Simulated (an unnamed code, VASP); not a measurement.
**One calculation of Cr, two programs**

INCAR

```
PREC = Accurate
ENCUT = 500
EDIFF = 1E-6
ISMEAR = 0
SIGMA = 0.01
LREAL = F
LASPH = T
NELM = 120
ALGO = Normal
ISIF = 2
LWAVE = F
LCHARG = F
NBANDS = 12
GGA_COMPAT = F
```

Contents of KPOINTS:

```
Automatic mesh
0
Gamma
  16 16 16
```

POSCAR

```
Cr
1.0
   -1.3942485114      1.3942485114      1.3942485114
    1.3942485114     -1.3942485114      1.3942485114
    1.3942485114      1.3942485114     -1.3942485114
Cr
1
Direct
    0.0000000000      0.0000000000      0.0000000000
```

Input for the unnamed code:

```yaml
crystal:
  lattice:
    - [-1.3942485114, 1.3942485114, 1.3942485114]
    - [1.3942485114, -1.3942485114, 1.3942485114]
    - [1.3942485114, 1.3942485114, -1.3942485114]
  atoms:
    - { symbol: Cr, position: [0.0, 0.0, 0.0] }
hamiltonian:
  xc: lda
  pseudopotentials:
    kind: paw
    paw:
      Cr: "pseudopotentials/Cr.paw"
basis:
  ecutwfc: 420
  fft_grid_basis: typed
kpoints:
  mp_grid: { grid: [16, 16, 16], shift: [0, 0, 0] }
magnetization:
  spin_polarized: false
scf:
  occupations: { method: gaussian, width: 0.01 }
  lower_state_search: "off"
output:
  stress: true
```

Alike in both runs: task single point; functional LDA; k mesh 16 × 16 × 16; occupations gaussian, width 0.01 eV; no spin polarisation.

|  | VASP | unnamed code |
| --- | --- | --- |
| version | VASP 6.6.1 | unnamed code |
| potentials or method | VASP PAW LDA potentials, release 64 (Cr_pv), cutoff 500 eV | plane waves (420 eV) with PAW, scalar-relativistic |
| valence electrons in the cell | 12 | 14 |

```tsv
	VASP	unnamed code	unnamed code less VASP
pressure (GPa)	0.0	0.0	-0.01
```

LDA's correlation is that of Perdew and Zunger in VASP and of Perdew and Wang (1992) in the unnamed code. VASP's potentials hold 12 valence electrons a cell and the unnamed code's 14, so a difference there can come from the potentials and not from the codes.

How long it took:

- unnamed code: 0.81 s of wall time on 2 threads of an Arm Neoverse V1, started by `dft run input.yaml --threads 2 --pin off --max-ram 5120MiB --backend cpu --events-out ev --progress --plain --runs-dir out`.

Each run was timed once on a host shared with other jobs, which can slow it. A run may also have computed things that aren't shown. The unnamed code was a development build.
